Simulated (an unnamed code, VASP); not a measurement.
## KI: VASP beside the unnamed code

INCAR

```
SYSTEM = KI
ALGO     = Normal         ! electronic algorithm
EDIFF    = 1E-6           ! SCF threshold, eV
EDIFFG   = -0.02          ! ionic threshold
ENCUT    = 600            ! plane-wave cutoff, eV
GGA      = RP             ! functional
IBRION   = 2              ! ionic algorithm
ISIF     = 3              ! what is computed and relaxed
ISMEAR   = -1             ! smearing method
LASPH    = .True.         ! aspherical terms in the spheres
LCHARG   = .False.        ! write CHGCAR
LREAL    = .False.        ! projectors in reciprocal space
LWAVE    = .False.        ! write WAVECAR
NELM     = 60             ! most SCF steps
NSW      = 80             ! ionic steps
PREC     = Accurate       ! precision mode
SIGMA    = 0.05           ! smearing width, eV
```

Contents of KPOINTS:

```
k-points
0
Gamma
  7 7 7
  0 0 0
```

Contents of POSCAR:

```
KI
1.0
    0.0000000000      3.5327750000      3.5327750000
    3.5327750000      0.0000000000      3.5327750000
    3.5327750000      3.5327750000      0.0000000000
I K
1 1
Direct
    0.5000000000      0.5000000000      0.5000000000
    0.0000000000      0.0000000000      0.0000000000
```

Contents of input.yaml:

```yaml
crystal:
  lattice:
    - [0.0, 3.532775, 3.532775]
    - [3.532775, 0.0, 3.532775]
    - [3.532775, 3.532775, 0.0]
  atoms:
    - { symbol: I, position: [0.5, 0.5, 0.5] }
    - { symbol: K, position: [0.0, 0.0, 0.0] }
kpoints:
  mp_grid: { grid: [7, 7, 7] }
scf:
  occupations: { method: fermi_dirac, width: 0.05 }
hamiltonian:
  xc: rpbe
  pseudopotentials: { kind: all_electron, lapw: { basis_error: 0.001 } }
output:
  forces: true
  stress: true
relax:
  f_tol: 0.02
  max_steps: 60
  cell: {}
```

Alike in both runs: task relaxation of cell and atoms; functional RPBE; k mesh 7 × 7 × 7; occupations fermi-dirac, width 0.05 eV; no spin polarisation.

```csv
,VASP,unnamed code
version,VASP 6.6.1,unnamed code
potentials or method,"VASP PAW PBE potentials, release 64 (I, K_sv), cutoff 600 eV","all-electron LAPW, scalar-relativistic"
```

The unnamed code gave:

| Quantity | Value |
| --- | --- |
| relaxed volume (Å³/atom) | 51.06 |
| relaxed length of the cell vector where the two differ most in proportion (Å) | 5.247 |

**Question.** What did VASP give for the same quantities?

**Answer.** Relaxed volume (Å³/atom): 51.20; relaxed length of the cell vector where the two differ most in proportion (Å): 5.251.

VASP's potentials were made for PBE, not for RPBE. The unnamed code ran all-electron here, and VASP with PAW potentials.

Neither program's run includes spin-orbit coupling. Noted on VASP's run: the volume moved by over 15 %. Noted on the unnamed code's run: the volume moved by over 15 %.

Time and hardware:

|  | VASP | unnamed code |
| --- | --- | --- |
| wall time | not given | 13 s |
| run on | 1 core | 1 thread |
| processor | Intel Xeon Platinum 8559C (Emerald Rapids) | Arm Neoverse V2 |
| launch command | `mpirun -np 1 vasp_std > vasp.out` | `dft run input.yaml --threads 1 --pin off --max-ram 3072MiB --backend cpu --events-out ev --progress --plain --runs-dir out` |

Each time is that of a single run on a shared host, so it is rough. The unnamed code's time covers its whole relaxation, of 5 steps. The unnamed code was a development build. These times show the scale of the cost.
